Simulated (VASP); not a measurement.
# MgCd2SO2 (I4/mmm) in VASP: notebook

MgCd2SO2 is run at these levels: PBE; tasks: single point.

Program: VASP 6.6.1. These are calculated values, not measurements. Logs are shortened: lines on timing, memory, paths and dates and some standing lists are left out, and cuts for length are marked.

### 1 The cell of the first run

Symmetry: I4/mmm, No. 139, tetragonal system. Conventional cell: a = 5.668 Å, b = 5.668 Å, c = 7.375 Å, α = 90.00°, β = 90.00°, γ = 90.00°. Mg (site symmetry 4/mmm) has 2 O at 2.24 Å within 3.0 Å. Cd (site symmetry -4m2) has 4 O at 2.86 Å and 4 Mg at 3.38 Å and 4 S at 3.38 Å and 2 Cd at 3.69 Å within 3.8 Å. S (site symmetry 4/mmm) has 2 O at 1.45 Å within 1.9 Å. Within 1.9 Å of O (site symmetry 4mm) lie 1 S at 1.45 Å.

The cell was generated, and may not be a known phase.

### 2 Single point, PBE

INCAR reads:

```
SYSTEM = MgCd2SO2
PREC     = Accurate       ! precision mode
ENCUT    = 840            ! plane-wave cutoff, eV
EDIFF    = 1E-6           ! SCF threshold, eV
ISMEAR   = 0              ! smearing method
SIGMA    = 0.1            ! smearing width, eV
LREAL    = .FALSE.        ! projectors in reciprocal space
LASPH    = .TRUE.         ! aspherical terms in the spheres
NELM     = 120            ! most SCF steps
ALGO     = Normal         ! electronic algorithm
ISIF     = 2              ! what is computed and relaxed
LWAVE    = .FALSE.        ! write WAVECAR
LCHARG   = .TRUE.         ! write CHGCAR
GGA      = PE             ! functional
LELF     = .TRUE.         ! ELF
LVHAR    = .TRUE.       
NBANDS   = 43             ! bands
GGA_COMPAT= .FALSE.
```

KPOINTS reads:

```
Automatic mesh
0
G
  4 4 4
  0 0 0
```

POSCAR reads:

```
MgCd2SO2
1.0
   -2.8338795100      2.8338795100      3.6877217800
    2.8338795100     -2.8338795100      3.6877217800
    2.8338795100      2.8338795100     -3.6877217800
Mg Cd S O
1 2 1 2
Direct
    0.5000000000      0.5000000000      0.0000000000
    0.7500000000      0.2500000000      0.5000000000
    0.2500000000      0.7500000000      0.5000000000
    0.0000000000      0.0000000000      0.0000000000
    0.1960969000      0.1960969000      0.0000000000
    0.8039031000      0.8039031000      0.0000000000
```

Potentials or basis: VASP PAW PBE potentials, release 64 (Mg_sv, Cd_sv_GW, S, O).

Launch:

```console
cat potpaw_PBE.64/Mg_sv/POTCAR potpaw_PBE.64/Cd_sv_GW/POTCAR potpaw_PBE.64/S/POTCAR potpaw_PBE.64/O/POTCAR > POTCAR
mpirun -np 1 vasp_std > vasp.out
```

OUTCAR:

```text
SYSTEM = MgCd2SO2
   PREC = Accurate
   ENCUT = 840
   EDIFF = 1E-6
   ISMEAR = 0
   LREAL = .FALSE.
   LASPH = .TRUE.
   NELM = 120
   ISIF = 2
   GGA = PE

 ion  position               nearest neighbor table
   1  0.500  0.500  0.000-
   2  0.750  0.250  0.500-
   3  0.250  0.750  0.500-
   4  0.000  0.000  0.000-   5 1.45   6 1.45
   5  0.196  0.196  0.000-   4 1.45
   6  0.804  0.804  0.000-   4 1.45

  LATTYP: Found a body centered tetragonal cell.
 ALAT       =     5.6677590200
 C/A-ratio  =     1.3012980146

  Lattice vectors:

 A1 = (  -2.8338795100,   2.8338795100,   3.6877217800)
 A2 = (   2.8338795100,  -2.8338795100,   3.6877217800)
 A3 = (   2.8338795100,   2.8338795100,  -3.6877217800)

Analysis of symmetry for initial positions (statically):
=====================================================================
 Subroutine PRICEL returns:
 Original cell was already a primitive cell.

 Routine SETGRP: Setting up the symmetry group for a
 body centered tetragonal supercell.

 Subroutine GETGRP returns: Found 16 space group operations
 (whereof 16 operations were pure point group operations)
 out of a pool of 16 trial point group operations.

The static configuration has the point symmetry D_4h.

Analysis of symmetry for dynamics (positions and initial velocities):
=====================================================================
 Subroutine PRICEL returns:
 Original cell was already a primitive cell.

 Routine SETGRP: Setting up the symmetry group for a
 body centered tetragonal supercell.

 Subroutine GETGRP returns: Found 16 space group operations
 (whereof 16 operations were pure point group operations)
 out of a pool of 16 trial point group operations.

The dynamic configuration has the point symmetry D_4h.

 Subroutine INISYM returns: Found 16 space group operations
 (whereof 16 operations are pure point group operations),
 and found     1 'primitive' translations

----------------------------------------------------------------------------------------

                                     Primitive cell

  volume of cell :     118.4625

  direct lattice vectors                    reciprocal lattice vectors
    -2.833879510  2.833879510  3.687721780     0.000000000  0.176436577  0.135585066
     2.833879510 -2.833879510  3.687721780     0.176436577  0.000000000  0.135585066
     2.833879510  2.833879510 -3.687721780     0.176436577  0.176436577  0.000000000

  length of vectors
     5.446194826  5.446194826  5.446194826     0.222515563  0.222515563  0.249519000

  position of ions in fractional coordinates (direct lattice)
     0.500000000  0.500000000  0.000000000
     0.750000000  0.250000000  0.500000000
     0.250000000  0.750000000  0.500000000
     0.000000000  0.000000000  0.000000000
     0.196096900  0.196096900  0.000000000
     0.803903100  0.803903100  0.000000000

  ion indices of the primitive-cell ions
   primitive index   ion index
                 1           1
                 2           2
                 3           3
                 4           4
                 5           5
                 6           6

----------------------------------------------------------------------------------------

 KPOINTS: Automatic mesh

Automatic generation of k-mesh.
 Grid dimensions read from file:
 generate k-points for:    4    4    4

 Generating k-lattice:

  Cartesian coordinates                     Fractional coordinates (reciprocal lattice)
     0.000000000  0.044109144  0.033896266     0.250000000 -0.000000000  0.000000000
     0.044109144  0.000000000  0.033896266    -0.000000000  0.250000000  0.000000000
     0.044109144  0.044109144  0.000000000     0.000000000  0.000000000  0.250000000

  Length of vectors
     0.055628891  0.055628891  0.062379750

  Shift w.r.t. Gamma in fractional coordinates (k-lattice)
     0.000000000  0.000000000  0.000000000

 Subroutine IBZKPT returns following result:
 ===========================================

 Found     13 irreducible k-points:

 Following reciprocal coordinates:
            Coordinates               Weight
  0.000000  0.000000  0.000000      1.000000
  0.250000 -0.000000  0.000000      8.000000
  0.500000 -0.000000  0.000000      4.000000
  0.250000  0.250000  0.000000      8.000000
  0.500000  0.250000  0.000000     16.000000
 -0.250000  0.250000  0.000000      4.000000
  0.500000  0.500000  0.000000      2.000000
  0.250000  0.250000  0.250000      2.000000
 -0.250000  0.250000  0.250000      4.000000
  0.500000  0.500000  0.250000      4.000000
 -0.250000  0.500000  0.250000      8.000000
 -0.250000 -0.250000  0.250000      2.000000
  0.500000  0.500000  0.500000      1.000000
   k-points           NKPTS =     13   k-points in BZ     NKDIM =     13   number of bands    NBANDS=     43
   number of dos      NEDOS =    301   number of ions     NIONS =      6
   total plane-waves  NPLWV = 157464
   dimension x,y,z NGX =    54 NGY =   54 NGZ =   54
   dimension x,y,z NGXF=   108 NGYF=  108 NGZF=  108
   ions per type =               1   2   1   2
   NGX,Y,Z   is equivalent  to a cutoff of  16.48, 16.48, 16.48 a.u.
   NGXF,Y,Z  is equivalent  to a cutoff of  32.97, 32.97, 32.97 a.u.
 SYSTEM =  MgCd2SO2
   PREC   = accura    normal or accurate (medium, high low for compatibility)
   ISTART =      0    job   : 0-new  1-cont  2-samecut
   ICHARG =      2    charge: 1-file 2-atom 10-const
   ISPIN  =      1    spin polarized calculation?
   LNONCOLLINEAR =      F non collinear calculations
   LSORBIT =      F    spin-orbit coupling
   LASPH  =      T    aspherical Exc in radial PAW
   ENCUT  =  840.0 eV  61.74 Ry    7.86 a.u.  12.87 12.87 12.87*2*pi/ulx,y,z
   NELM   =    120;   NELMIN=  2; NELMDL= -5     # of ELM steps
   EDIFF  = 0.1E-05   stopping-criterion for ELM
   LREAL  =      F    real-space projection
   EDIFFG = 0.1E-04   stopping-criterion for IOM
   NSW    =      0    number of steps for IOM
   IBRION =     -1    ionic relax: 0-MD 1-quasi-New 2-CG
   NFREE  =      0    steps in history (QN), initial steepest desc. (CG)
   ISIF   =      2    stress and relaxation
   ISYM   =      2    0-nonsym 1-usesym 2-fastsym
   POTIM  = 0.5000    time-step for ionic-motion
   TEBEG  =    0.0;   TEEND  =   0.0 temperature during run
   PSTRESS=    0.0 pullay stress
   NELECT =      68.0000    total number of electrons
   NUPDOWN=      -1.0000    fix difference up-down
   EMIN   =  10.00;   EMAX   =-10.00  energy-range for DOS
   EFERMI =   0.00;   METHOD = LEGACY
   ISMEAR =     0;   SIGMA  =   0.10  broadening in eV -4-tet -1-fermi 0-gaus
   EFERMI_NEDOS =   21; number of points for ismear=-14 and -15
   IALGO  =     38    algorithm
   IMIX   =      4    mixing-type and parameters
     AMIX     =   0.40;   BMIX     =  1.00
     AMIX_MAG =   1.60;   BMIX_MAG =  1.00
  volume/ion in A,a.u.               =      19.74       133.24
  Fermi-wavevector in a.u.,A,eV,Ry     =   1.360559  2.571084 25.186042  1.851122
  Thomas-Fermi vector in A             =   2.487211
   LORBIT       =      0    0 simple, 1 ext, 2 COOP (PROOUT), +10 PAW based schemes
   GGA     = PE    functional components
   LHFCALC =     F    Hartree Fock is set to
   AEXX    =    0.0000 exact exchange contribution
   IVDW    =     0    specifies the selected vdW correction
   LEPSILON=     F    determine dielectric tensor
   LRPA    =     F    only Hartree local field effects (RPA)
 non-spin polarized calculation
 Gauss-broadening in eV      SIGMA  =   0.10
  energy-cutoff  :      840.00
  volume of cell :      118.46
 maximum number of plane-waves:      6574
 NGX is ok and might be reduce to    54

 number of electron      67.9999995 magnetization

 Free energy of the ion-electron system (eV)
  ---------------------------------------------------
  ext. energy  EPLUGINS =         0.00000000
  ---------------------------------------------------
  free energy    TOTEN  =       -15.76222607 eV

  energy without entropy =      -15.72853373  energy(sigma->0) =      -15.74537990

 E-fermi :   3.9276     XC(G=0):  -9.5439

 val. band max:        3.9230913647   @ k =  -0.2500   0.2500   0.2500
 cond. band min:       3.9477266522   @ k =   0.2500   0.2500   0.0000
 fundamental gap:      0.0246352876
 Fermi energy:         3.9275723482

 k-point     1 :       0.0000    0.0000    0.0000
  band No.  band energies     occupation
      1     -98.4456      2.00000
      2     -98.4456      2.00000
      3     -73.1156      2.00000
      4     -59.5133      2.00000
      5     -59.5133      2.00000
      6     -59.5130      2.00000
[... 35 lines left out ...]
     42       8.5696      0.00000
     43       9.3265      0.00000

 k-point     2 :       0.2500   -0.0000    0.0000
  band No.  band energies     occupation
      1     -98.4456      2.00000
      2     -98.4456      2.00000
      3     -73.1157      2.00000
      4     -59.5133      2.00000
      5     -59.5133      2.00000
      6     -59.5131      2.00000
[... 35 lines left out ...]
     42       9.9761      0.00000
     43      10.1573      0.00000

 k-point     3 :       0.5000   -0.0000    0.0000
  band No.  band energies     occupation
      1     -98.4456      2.00000
      2     -98.4456      2.00000
      3     -73.1157      2.00000
      4     -59.5132      2.00000
      5     -59.5132      2.00000
      6     -59.5132      2.00000
[... 35 lines left out ...]
     42      11.1169      0.00000
     43      11.9425      0.00000

 k-point     4 :       0.2500    0.2500    0.0000
  band No.  band energies     occupation
      1     -98.4456      2.00000
      2     -98.4456      2.00000
      3     -73.1157      2.00000
      4     -59.5134      2.00000
      5     -59.5132      2.00000
      6     -59.5132      2.00000
[... 357 lines left out ...]
     42      10.9077      0.00000
     43      11.0165      0.00000

 k-point    12 :      -0.2500   -0.2500    0.2500
  band No.  band energies     occupation
      1     -98.4456      2.00000
      2     -98.4456      2.00000
      3     -73.1157      2.00000
      4     -59.5134      2.00000
      5     -59.5134      2.00000
      6     -59.5130      2.00000
[... 35 lines left out ...]
     42       9.3233      0.00000
     43       9.3233      0.00000

 k-point    13 :       0.5000    0.5000    0.5000
  band No.  band energies     occupation
      1     -98.4456      2.00000
      2     -98.4456      2.00000
      3     -73.1158      2.00000
      4     -59.5134      2.00000
      5     -59.5134      2.00000
      6     -59.5130      2.00000
[... 35 lines left out ...]
     42      11.0137      0.00000
     43      12.3379      0.00000

------------------------ aborting loop because EDIFF is reached ----------------------------------------

  FORCE on cell =-STRESS in cart. coord.  units (eV):
  Direction    XX          YY          ZZ          XY          YZ          ZX
  --------------------------------------------------------------------------------------
  -------------------------------------------------------------------------------------
  Total        2.9337434      2.9337434     17.8813407      0.0000000     -0.0000000      0.0000000
  in kB       39.6781863     39.6781863    241.8409050      0.0000000     -0.0000000      0.0000000
  external PRESSURE =     107.0657592 kB  Pullay stress =       0.0000000 kB

 VOLUME and BASIS-vectors are now :
 -----------------------------------------------------------------------------
  energy-cutoff  :      840.00
  volume of cell :      118.46
      direct lattice vectors                 reciprocal lattice vectors
    -2.833879510  2.833879510  3.687721780     0.000000000  0.176436577  0.135585066
     2.833879510 -2.833879510  3.687721780     0.176436577  0.000000000  0.135585066
     2.833879510  2.833879510 -3.687721780     0.176436577  0.176436577  0.000000000

 POSITION                                       TOTAL-FORCE (eV/Angst)
 -----------------------------------------------------------------------------------
      0.00000      0.00000      3.68772         0.000000      0.000000     -0.000000
     -0.00000      2.83388      1.84386         0.000000      0.000000      0.000000
      2.83388     -0.00000      1.84386         0.000000      0.000000      0.000000
      0.00000      0.00000      0.00000         0.000000      0.000000      0.000000
      0.00000      0.00000      1.44630        -0.000000     -0.000000      8.186944
      0.00000      0.00000      5.92914        -0.000000     -0.000000     -8.186944
 -----------------------------------------------------------------------------------
    total drift:                                0.000000      0.000000      0.000000

  FREE ENERGIE OF THE ION-ELECTRON SYSTEM (eV)
  ---------------------------------------------------
  free  energy   TOTEN  =       -15.7622260698 eV

  energy  without entropy=      -15.7285337306  energy(sigma->0) =      -15.74537990
```

It took 5.8 min on 1 thread of Intel Xeon 6975P-C (Granite Rapids), shared host; peak memory 0.49 GiB.

Results:

```yaml
Free_energy: -15.7622 eV
Pressure: 10.7 GPa
Largest_force: 8.187 eV/Å
Band_gap_on_the_k_mesh: zero (bands 34 and 35 overlap by 0.29 eV)
```

Forces in eV/Å, atoms in the order of the input:
```
Mg   0.000  0.000  0.000
Cd   0.000  0.000  0.000
Cd   0.000  0.000  0.000
S    0.000  0.000  0.000
O    0.000  0.000  8.187
O    0.000  0.000 -8.187
```

Stress tensor (GPa, compression positive):
```
 3.97  0.00  0.00
 0.00  3.97  0.00
 0.00  0.00 24.18
```

Caveat: the stress differs along the axes, from 4 to 24 GPa; semilocal functionals underestimate gaps, and a narrow one can read as zero; forces of over 1 eV/Å act on the atoms, so gaps and moduli don't describe the material at rest.

### 3 Single point, PBE

This run uses another cell than the first one, of 16.51 Å³/atom.

INCAR reads:

```
  PREC = Accurate
  ENCUT = 840
  EDIFF = 1E-6
  ISMEAR = 0
  SIGMA = 0.1
  LREAL = F
  LASPH = T
  NELM = 120
  ALGO = Normal
  ISIF = 2
  LWAVE = F
  LCHARG = F
  GGA = PE
  NBANDS = 43
  GGA_COMPAT = F
```

KPOINTS reads:

```
Automatic mesh
0
Gamma
  6 6 6
```

POSCAR reads:

```
MgCd2SO2
1.0
   -2.1291549726      2.1291549726      5.4631669211
    2.1291549726     -2.1291549726      5.4631669211
    2.1291549726      2.1291549726     -5.4631669211
Mg Cd S O
1 2 1 2
Direct
    0.5000000000      0.5000000000      0.0000000000
    0.7500000000      0.2500000000      0.5000000000
    0.2500000000      0.7500000000      0.5000000000
    0.0000000000      0.0000000000      0.0000000000
    0.3217536966      0.3217536966      0.0000000000
    0.6782463034      0.6782463034      0.0000000000
```

Potentials or basis: VASP PAW PBE potentials, release 64 (Mg_sv, Cd_sv_GW, S, O).

Launch:

```console
cat potpaw_PBE.64/Mg_sv/POTCAR potpaw_PBE.64/Cd_sv_GW/POTCAR potpaw_PBE.64/S/POTCAR potpaw_PBE.64/O/POTCAR > POTCAR
mpirun -np 1 vasp_std > vasp.out
```

Wall time 4.8 min (1 thread of AMD EPYC 9R45 (Zen 5), shared host); peak memory 0.67 GiB.

Results (log left out):

```
Free energy            : -23.7765 eV
Pressure               : 0.1 GPa
Largest force          : 0.017 eV/Å
Band gap on the k mesh : 0.20 eV (least direct gap 0.40 eV)
```

Forces in eV/Å, atoms in the order of the input:
```
Mg   0.000  0.000  0.000
Cd   0.000  0.000  0.000
Cd   0.000  0.000  0.000
S    0.000  0.000  0.000
O    0.000  0.000 -0.017
O    0.000  0.000  0.017
```

Stress tensor (GPa, compression positive):
```
-0.10  0.00  0.00
 0.00 -0.10  0.00
 0.00  0.00  0.37
```

Levels at points of the mesh, in eV from the valence-band top:
```
           k point  band 31  band 32  band 33  band 34  band 35  band 36  band 37  band 38
(0.00, 0.00, 0.00)    -1.96    -0.37    -0.21    -0.21     0.20     4.27     4.81     5.13
(0.50, 0.00, 0.00)    -2.01    -1.28    -0.10    -0.06     2.63     3.99     4.81     7.15
(0.50, 0.50, 0.00)    -1.91    -0.89    -0.50    -0.24     3.78     4.90     5.58     5.91
(0.50, 0.50, 0.50)    -1.90    -1.30    -0.07    -0.07     2.89     3.35     3.44     5.83
```

Caveat: semilocal functionals underestimate gaps, and a narrow one can read as zero. A k mesh can miss the band edges.

The gap in the log of VASP goes by the Fermi energy; the results here count the filled bands.